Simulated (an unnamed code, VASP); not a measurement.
## Sn: VASP beside the unnamed code

Contents of INCAR:

```
SYSTEM = Sn
ALGO = Normal ; EDIFF = 1E-6
ENCUT = 500 ; GGA = PE
GGA_COMPAT = .False. ; ISIF = 2
ISMEAR = 0 ; LASPH = .True.
LCHARG = .False. ; LREAL = .False.
LWAVE = .False. ; NBANDS = 21
NELM = 120 ; PREC = Accurate
SIGMA = 0.1
```

File KPOINTS:

```
k-points
0
Gamma
  6 6 6
  0 0 0
```

File POSCAR:

```
Sn
1.0
    0.0000000000      3.2456000000      3.2456000000
    3.2456000000      0.0000000000      3.2456000000
    3.2456000000      3.2456000000      0.0000000000
Sn
2
Direct
    0.5000000000      0.5000000000      0.5000000000
    0.7500000000      0.7500000000      0.7500000000
```

Input for the unnamed code:

```yaml
crystal:
  lattice:
    - [0.0, 3.2456, 3.2456]
    - [3.2456, 0.0, 3.2456]
    - [3.2456, 3.2456, 0.0]
  atoms:
    - { symbol: Sn, position: [0.5, 0.5, 0.5] }
    - { symbol: Sn, position: [0.75, 0.75, 0.75] }
basis:
  ecutwfc: 420
kpoints:
  mp_grid: { grid: [6, 6, 6] }
hamiltonian:
  xc: pbe
scf:
  occupations: { method: gaussian, width: 0.1 }
output:
  forces: true
  stress: true
  eigenvalues: true
```

Alike in both runs: task single point; functional PBE; k mesh 6 × 6 × 6; occupations gaussian, width 0.1 eV; no spin polarisation.

|  | VASP | unnamed code |
| --- | --- | --- |
| version | VASP 6.6.1 | unnamed code |
| potentials or method | VASP PAW PBE potentials, release 64 (Sn_d) | scalar-relativistic, plane waves, PAW |
| plane-wave cutoff (eV) | 500 | 420 |
| valence electrons in the cell | 28 | 28 |

|  | VASP | unnamed code | unnamed code less VASP |
| --- | --- | --- | --- |
| gap on the k mesh at the Fermi level (eV) | none | none | - |
| pressure (GPa) | 3.2 | 3.3 | +0.05 |

A gap of «none» marks a metal or a gap that the smearing closes.

Run times:

|  | VASP | unnamed code |
| --- | --- | --- |
| wall time | not given | 4.6 s |
| run on | 1 core | 1 thread |
| processor | Intel Xeon 8259CL | not recorded |
| launch command | `mpirun -np 1 vasp_std > vasp.out` | `dft run input.yaml --threads 1 --pin off --max-ram 1331MiB --backend cpu --events-out ev --progress --plain --runs-dir out` |

Each time is that of a single run on a host shared with other jobs, which can slow it. A run may also have computed things that aren't shown. The unnamed code was a development build. These times show the scale of the cost.
